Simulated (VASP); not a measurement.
# BPF2 in VASP: notebook

BPF2 is run at these levels: PBE+D3(BJ); tasks: single point.

All numbers are computed with VASP 6.6.1; they aren't measurements. Logs are shortened: lines on timing, memory, paths and dates and some standing lists are left out, and cuts for length are marked.

## Step 1: The cell of the first run

The cell holds a slab with vacuum, 4 atoms: a = 3.280 Å, b = 3.280 Å, c = 32.000 Å, α = 90.00°, β = 90.00°, γ = 120.00°.

## Step 2: Single point, PBE+D3(BJ)

INCAR

```
  PREC = Accurate
  ENCUT = 520
  EDIFF = 1E-7
  ISMEAR = 0
  SIGMA = 0.02
  LREAL = F
  LASPH = T
  NELM = 100
  ALGO = Normal
  ISIF = 2
  LWAVE = F
  LCHARG = F
  LDIPOL = T
  IDIPOL = 3
  DIPOL = 0.5 0.5 0.498
  GGA = PE
  IVDW = 12
  NBANDS = 19
```

KPOINTS

```
Automatic mesh
0
Gamma
  9 9 1
```

POSCAR

```
BPF2
1.0
    3.2795672674      0.0000000000      0.0000000000
   -1.6397836337      2.8401885670      0.0000000000
    0.0000000000      0.0000000000     32.0000000000
B P F
1 1 2
Direct
    0.3333333333      0.6666666667      0.5097201516
    0.6666666667      0.3333333333      0.4901146376
    0.3333333333      0.6666666667      0.5530264581
    0.6666666667      0.3333333333      0.4399512527
```

Potentials or basis: VASP PAW PBE potentials, release 64 (B, P, F).

The run is started by

```console
$ cat potpaw_PBE.64/B/POTCAR potpaw_PBE.64/P/POTCAR potpaw_PBE.64/F/POTCAR > POTCAR
$ mpirun -np 1 vasp_std > vasp.out
```

OUTCAR:

```text
PREC = Accurate
   ENCUT = 520
   EDIFF = 1E-7
   ISMEAR = 0
   LREAL = F
   LASPH = T
   NELM = 100
   ISIF = 2
   GGA = PE
   IVDW = 12
 IVDW          = 12

 ion  position               nearest neighbor table
   1  0.333  0.667  0.510-   3 1.39   2 1.99   2 1.99   2 1.99
   2  0.667  0.333  0.490-   4 1.61   1 1.99   1 1.99   1 1.99
   3  0.333  0.667  0.553-   1 1.39
   4  0.667  0.333  0.440-   2 1.61

  LATTYP: Found a hexagonal cell.
 ALAT       =     3.2795672674
 C/A-ratio  =     9.7573848593

  Lattice vectors:

 A1 = (   3.2795672674,   0.0000000000,   0.0000000000)
 A2 = (  -1.6397836337,   2.8401885670,   0.0000000000)
 A3 = (   0.0000000000,   0.0000000000,  32.0000000000)

Analysis of symmetry for initial positions (statically):
=====================================================================
 Subroutine PRICEL returns:
 Original cell was already a primitive cell.

 Routine SETGRP: Setting up the symmetry group for a
 hexagonal supercell.

 Subroutine GETGRP returns: Found  6 space group operations
 (whereof  6 operations were pure point group operations)
 out of a pool of 24 trial point group operations.

The static configuration has the point symmetry C_3v.

Analysis of symmetry for dynamics (positions and initial velocities):
=====================================================================
 Subroutine PRICEL returns:
 Original cell was already a primitive cell.

 Routine SETGRP: Setting up the symmetry group for a
 hexagonal supercell.

 Subroutine GETGRP returns: Found  6 space group operations
 (whereof  6 operations were pure point group operations)
 out of a pool of 24 trial point group operations.

The dynamic configuration has the point symmetry C_3v.

 Subroutine INISYM returns: Found  6 space group operations
 (whereof  6 operations are pure point group operations),
 and found     1 'primitive' translations

----------------------------------------------------------------------------------------

                                     Primitive cell

  volume of cell :     298.0669

  direct lattice vectors                    reciprocal lattice vectors
     3.279567267  0.000000000  0.000000000     0.304918277  0.176044649  0.000000000
    -1.639783634  2.840188567  0.000000000     0.000000000  0.352089298  0.000000000
     0.000000000  0.000000000 32.000000000     0.000000000  0.000000000  0.031250000

  length of vectors
     3.279567267  3.279567267 32.000000000     0.352089298  0.352089298  0.031250000

  position of ions in fractional coordinates (direct lattice)
     0.333333333  0.666666667  0.509720152
     0.666666667  0.333333333  0.490114638
     0.333333333  0.666666667  0.553026458
     0.666666667  0.333333333  0.439951253

  ion indices of the primitive-cell ions
   primitive index   ion index
                 1           1
                 2           2
                 3           3
                 4           4

----------------------------------------------------------------------------------------

 KPOINTS: Automatic mesh

Automatic generation of k-mesh.
 Grid dimensions read from file:
 generate k-points for:    9    9    1

 Generating k-lattice:

  Cartesian coordinates                     Fractional coordinates (reciprocal lattice)
     0.033879809  0.019560517  0.000000000     0.111111111 -0.000000000  0.000000000
     0.000000000  0.039121033  0.000000000     0.000000000  0.111111111  0.000000000
     0.000000000  0.000000000  0.031250000     0.000000000  0.000000000  1.000000000

  Length of vectors
     0.039121033  0.039121033  0.031250000

  Shift w.r.t. Gamma in fractional coordinates (k-lattice)
     0.000000000  0.000000000  0.000000000

 Subroutine IBZKPT returns following result:
 ===========================================

 Found     12 irreducible k-points:

 Following reciprocal coordinates:
            Coordinates               Weight
  0.000000  0.000000  0.000000      1.000000
  0.111111 -0.000000  0.000000      6.000000
  0.222222  0.000000  0.000000      6.000000
  0.333333  0.000000  0.000000      6.000000
  0.444444  0.000000  0.000000      6.000000
  0.111111  0.111111  0.000000      6.000000
  0.222222  0.111111  0.000000     12.000000
  0.333333  0.111111  0.000000     12.000000
  0.444444  0.111111  0.000000      6.000000
  0.222222  0.222222  0.000000      6.000000
  0.333333  0.222222  0.000000     12.000000
  0.333333  0.333333  0.000000      2.000000
   k-points           NKPTS =     12   k-points in BZ     NKDIM =     12   number of bands    NBANDS=     19
   number of dos      NEDOS =    301   number of ions     NIONS =      4
   total plane-waves  NPLWV = 138240
   dimension x,y,z NGX =    24 NGY =   24 NGZ =  240
   dimension x,y,z NGXF=    48 NGYF=   48 NGZF=  480
   ions per type =               1   1   2
   NGX,Y,Z   is equivalent  to a cutoff of  12.17, 12.17, 12.47 a.u.
   NGXF,Y,Z  is equivalent  to a cutoff of  24.33, 24.33, 24.94 a.u.
 SYSTEM =  unknown system
   PREC   = accura    normal or accurate (medium, high low for compatibility)
   ISTART =      0    job   : 0-new  1-cont  2-samecut
   ICHARG =      2    charge: 1-file 2-atom 10-const
   ISPIN  =      1    spin polarized calculation?
   LNONCOLLINEAR =      F non collinear calculations
   LSORBIT =      F    spin-orbit coupling
   LASPH  =      T    aspherical Exc in radial PAW
   ENCUT  =  520.0 eV  38.22 Ry    6.18 a.u.   6.10  6.10 59.50*2*pi/ulx,y,z
   NELM   =    100;   NELMIN=  2; NELMDL= -5     # of ELM steps
   EDIFF  = 0.1E-06   stopping-criterion for ELM
   LREAL  =      F    real-space projection
   EDIFFG = 0.1E-05   stopping-criterion for IOM
   NSW    =      0    number of steps for IOM
   IBRION =     -1    ionic relax: 0-MD 1-quasi-New 2-CG
   NFREE  =      0    steps in history (QN), initial steepest desc. (CG)
   ISIF   =      2    stress and relaxation
   ISYM   =      2    0-nonsym 1-usesym 2-fastsym
   POTIM  = 0.5000    time-step for ionic-motion
   TEBEG  =    0.0;   TEEND  =   0.0 temperature during run
   PSTRESS=    0.0 pullay stress
   NELECT =      22.0000    total number of electrons
   NUPDOWN=      -1.0000    fix difference up-down
   EMIN   =  10.00;   EMAX   =-10.00  energy-range for DOS
   EFERMI =   0.00;   METHOD = LEGACY
   ISMEAR =     0;   SIGMA  =   0.02  broadening in eV -4-tet -1-fermi 0-gaus
   EFERMI_NEDOS =   21; number of points for ismear=-14 and -15
   IALGO  =     38    algorithm
   IMIX   =      4    mixing-type and parameters
     AMIX     =   0.40;   BMIX     =  1.00
     AMIX_MAG =   1.60;   BMIX_MAG =  1.00
  volume/ion in A,a.u.               =      74.52       502.86
  Fermi-wavevector in a.u.,A,eV,Ry     =   0.686717  1.297707  6.416239  0.471580
  Thomas-Fermi vector in A             =   1.767025
   LORBIT       =      0    0 simple, 1 ext, 2 COOP (PROOUT), +10 PAW based schemes
   GGA     = PE    functional components
   LHFCALC =     F    Hartree Fock is set to
   AEXX    =    0.0000 exact exchange contribution
   IVDW    =    12    specifies the selected vdW correction
   LEPSILON=     F    determine dielectric tensor
   LRPA    =     F    only Hartree local field effects (RPA)
 non-spin polarized calculation
 Gauss-broadening in eV      SIGMA  =   0.02
  energy-cutoff  :      520.00
  volume of cell :      298.07
 maximum number of plane-waves:      8112
   NGX = 13   NGY = 13   NGZ =119

 dipolmoment           0.000000      0.000000     -0.000001 electrons x Angstroem

 number of electron      22.0000017 magnetization

 dipolmoment           0.000000      0.000000      0.057786 electrons x Angstroem

 Free energy of the ion-electron system (eV)
  ---------------------------------------------------
  ext. energy  EPLUGINS =         0.00000000
  ---------------------------------------------------
  free energy    TOTEN  =       -22.11031665 eV

  energy without entropy =      -22.11031665  energy(sigma->0) =      -22.11031665

 E-fermi :  -5.0664     XC(G=0):  -1.8775

 val. band max:       -5.2330456248   @ k =   0.0000   0.0000   0.0000
 cond. band min:      -4.3213806462   @ k =   0.0000   0.0000   0.0000
 fundamental gap:      0.9116649786
 Fermi energy:        -5.0663863131

 k-point     1 :       0.0000    0.0000    0.0000
  band No.  band energies     occupation
      1     -30.8162      2.00000
      2     -29.4887      2.00000
      3     -18.2537      2.00000
      4     -13.3043      2.00000
      5     -11.3559      2.00000
      6     -10.7962      2.00000
[... 11 lines left out ...]
     18       1.6906      0.00000
     19       2.0790      0.00000

 k-point     2 :       0.1111   -0.0000    0.0000
  band No.  band energies     occupation
      1     -30.8027      2.00000
      2     -29.4744      2.00000
      3     -18.1119      2.00000
      4     -13.2852      2.00000
      5     -11.4172      2.00000
      6     -10.9537      2.00000
[... 11 lines left out ...]
     18       1.9136      0.00000
     19       2.2915      0.00000

 k-point     3 :       0.2222    0.0000    0.0000
  band No.  band energies     occupation
      1     -30.7680      2.00000
      2     -29.4376      2.00000
      3     -17.6990      2.00000
      4     -13.2551      2.00000
      5     -11.6479      2.00000
      6     -11.3922      2.00000
[... 11 lines left out ...]
     18       2.8163      0.00000
     19       2.9634      0.00000

 k-point     4 :       0.3333    0.0000    0.0000
  band No.  band energies     occupation
      1     -30.7283      2.00000
      2     -29.3954      2.00000
      3     -17.0728      2.00000
      4     -13.3492      2.00000
      5     -12.2662      2.00000
      6     -11.6741      2.00000
[... 143 lines left out ...]
     18       3.9965      0.00000
     19       4.4676      0.00000

 k-point    11 :       0.3333    0.2222    0.0000
  band No.  band energies     occupation
      1     -30.6910      2.00000
      2     -29.3556      2.00000
      3     -16.1913      2.00000
      4     -13.6130      2.00000
      5     -12.4766      2.00000
      6     -12.0042      2.00000
[... 11 lines left out ...]
     18       5.5619      0.00000
     19       5.7134      0.00000

 k-point    12 :       0.3333    0.3333    0.0000
  band No.  band energies     occupation
      1     -30.6842      2.00000
      2     -29.3484      2.00000
      3     -15.9773      2.00000
      4     -13.5882      2.00000
      5     -12.3968      2.00000
      6     -12.3464      2.00000
[... 11 lines left out ...]
     18       6.2031      0.00000
     19       6.2450      0.00000

------------------------ aborting loop because EDIFF is reached ----------------------------------------

 vacuum level on the upper side and lower side of the slab       (xc-potential included)         0.507        -0.564

 Edisp (eV)   -0.39445

 E8    (eV) :    -0.1408

  FORCE on cell =-STRESS in cart. coord.  units (eV):
  Direction    XX          YY          ZZ          XY          YZ          ZX
  --------------------------------------------------------------------------------------
  -------------------------------------------------------------------------------------
  Total      -0.10336    -0.10336     0.36947    -0.00000    -0.00000    -0.00000
  in kB      -0.55559    -0.55559     1.98600    -0.00000    -0.00000    -0.00000
  external pressure =        0.29 kB  Pullay stress =        0.00 kB

 VOLUME and BASIS-vectors are now :
 -----------------------------------------------------------------------------
  energy-cutoff  :      520.00
  volume of cell :      298.07
      direct lattice vectors                 reciprocal lattice vectors
     3.279567267  0.000000000  0.000000000     0.304918277  0.176044649  0.000000000
    -1.639783634  2.840188567  0.000000000     0.000000000  0.352089298  0.000000000
     0.000000000  0.000000000 32.000000000     0.000000000  0.000000000  0.031250000

 POSITION                                       TOTAL-FORCE (eV/Angst)
 -----------------------------------------------------------------------------------
     -0.00000      1.89346     16.31104        -0.000000      0.000000     -0.224926
      1.63978      0.94673     15.68367         0.000000     -0.000000      0.085910
     -0.00000      1.89346     17.69685         0.000000     -0.000000      0.230879
      1.63978      0.94673     14.07844         0.000000     -0.000000     -0.091863
 -----------------------------------------------------------------------------------
    total drift:                                0.000000      0.000001      0.001420

  FREE ENERGIE OF THE ION-ELECTRON SYSTEM (eV)
  ---------------------------------------------------
  free  energy   TOTEN  =       -22.5047692884 eV

  energy  without entropy=      -22.5047692884  energy(sigma->0) =      -22.50476929

 vacuum level on the upper side and lower side of the slab         2.104         0.999
```

Wall time 1.9 min (1 thread of AMD EPYC 9R45 (Zen 5), shared host); peak memory 0.38 GiB.

Results:

```yaml
Free_energy: -22.5048 eV
Largest_force: 0.231 eV/Å
Band_gap_on_the_k_mesh: 0.91 eV, direct
Dispersion_energy_per_atom: -0.099 eV
```

Forces on the atoms (eV/Å):
```
B    0.000  0.000 -0.225
P    0.000  0.000  0.086
F    0.000  0.000  0.231
F    0.000  0.000 -0.092
```

## Step 3: Single point, PBE+D3(BJ)

INCAR

```
PREC = Accurate
ENCUT = 520
EDIFF = 1E-7
ISMEAR = 0
SIGMA = 0.02
LREAL = False
LASPH = True
NELM = 100
ALGO = Normal
ISIF = 2
LWAVE = False
LCHARG = False
LDIPOL = True
IDIPOL = 3
DIPOL = 0.5 0.5 0.498
GGA = PE
IVDW = 12
NBANDS = 19
```

KPOINTS

```
regular mesh
0
Gamma
  9 9 1
```

POSCAR is that of step 2.

Potentials or basis: VASP PAW PBE potentials, release 64 (B, P, F).

The run is started by

```console
$ cat potpaw_PBE.64/B/POTCAR potpaw_PBE.64/P/POTCAR potpaw_PBE.64/F/POTCAR > POTCAR
$ mpirun -np 1 vasp_std > vasp.out
```

OUTCAR:

```text
PREC = Accurate
   ENCUT = 520
   EDIFF = 1E-7
   ISMEAR = 0
   LREAL = False
   LASPH = True
   NELM = 100
   ISIF = 2
   GGA = PE
   IVDW = 12
 IVDW          = 12

 ion  position               nearest neighbor table
   1  0.333  0.667  0.510-   3 1.39   2 1.99   2 1.99   2 1.99
   2  0.667  0.333  0.490-   4 1.61   1 1.99   1 1.99   1 1.99
   3  0.333  0.667  0.553-   1 1.39
   4  0.667  0.333  0.440-   2 1.61

  LATTYP: Found a hexagonal cell.
 ALAT       =     3.2795672674
 C/A-ratio  =     9.7573848593

  Lattice vectors:

 A1 = (   3.2795672674,   0.0000000000,   0.0000000000)
 A2 = (  -1.6397836337,   2.8401885670,   0.0000000000)
 A3 = (   0.0000000000,   0.0000000000,  32.0000000000)

Analysis of symmetry for initial positions (statically):
=====================================================================
 Subroutine PRICEL returns:
 Original cell was already a primitive cell.

 Routine SETGRP: Setting up the symmetry group for a
 hexagonal supercell.

 Subroutine GETGRP returns: Found  6 space group operations
 (whereof  6 operations were pure point group operations)
 out of a pool of 24 trial point group operations.

[... 162 lines left out ...]
 Fermi energy:        -5.0663863131

 k-point     1 :       0.0000    0.0000    0.0000
  band No.  band energies     occupation
      1     -30.8162      2.00000
      2     -29.4887      2.00000
      3     -18.2537      2.00000
      4     -13.3043      2.00000
      5     -11.3559      2.00000
      6     -10.7962      2.00000
[... 241 lines left out ...]
      6     -12.3464      2.00000
[... 11 lines left out ...]
     18       6.2031      0.00000
     19       6.2450      0.00000

------------------------ aborting loop because EDIFF is reached ----------------------------------------

 vacuum level on the upper side and lower side of the slab       (xc-potential included)         0.507        -0.564

 Edisp (eV)   -0.39445

 E8    (eV) :    -0.1408

  FORCE on cell =-STRESS in cart. coord.  units (eV):
  Direction    XX          YY          ZZ          XY          YZ          ZX
  --------------------------------------------------------------------------------------
  -------------------------------------------------------------------------------------
  Total      -0.10336    -0.10336     0.36947    -0.00000    -0.00000    -0.00000
  in kB      -0.55559    -0.55559     1.98600    -0.00000    -0.00000    -0.00000
  external pressure =        0.29 kB  Pullay stress =        0.00 kB

 VOLUME and BASIS-vectors are now :
 -----------------------------------------------------------------------------
  energy-cutoff  :      520.00
  volume of cell :      298.07
      direct lattice vectors                 reciprocal lattice vectors
     3.279567267  0.000000000  0.000000000     0.304918277  0.176044649  0.000000000
    -1.639783634  2.840188567  0.000000000     0.000000000  0.352089298  0.000000000
     0.000000000  0.000000000 32.000000000     0.000000000  0.000000000  0.031250000

 POSITION                                       TOTAL-FORCE (eV/Angst)
 -----------------------------------------------------------------------------------
     -0.00000      1.89346     16.31104        -0.000000      0.000000     -0.224926
      1.63978      0.94673     15.68367         0.000000     -0.000000      0.085910
     -0.00000      1.89346     17.69685         0.000000     -0.000000      0.230879
      1.63978      0.94673     14.07844         0.000000     -0.000000     -0.091863
 -----------------------------------------------------------------------------------
    total drift:                                0.000000      0.000001      0.001420

  FREE ENERGIE OF THE ION-ELECTRON SYSTEM (eV)
  ---------------------------------------------------
  free  energy   TOTEN  =       -22.5047692884 eV

  energy  without entropy=      -22.5047692884  energy(sigma->0) =      -22.50476929

 vacuum level on the upper side and lower side of the slab         2.104         0.999
```

Wall time 95 s (1 thread of AMD EPYC 9R45 (Zen 5), shared host); peak memory 0.38 GiB.

What came out:

```
Free energy                : -22.5048 eV
Largest force              : 0.231 eV/Å
Band gap on the k mesh     : 0.91 eV, direct
Dispersion energy per atom : -0.099 eV
```

Forces on the atoms (eV/Å):
```
B    0.000  0.000 -0.225
P    0.000  0.000  0.086
F    0.000  0.000  0.231
F    0.000  0.000 -0.092
```
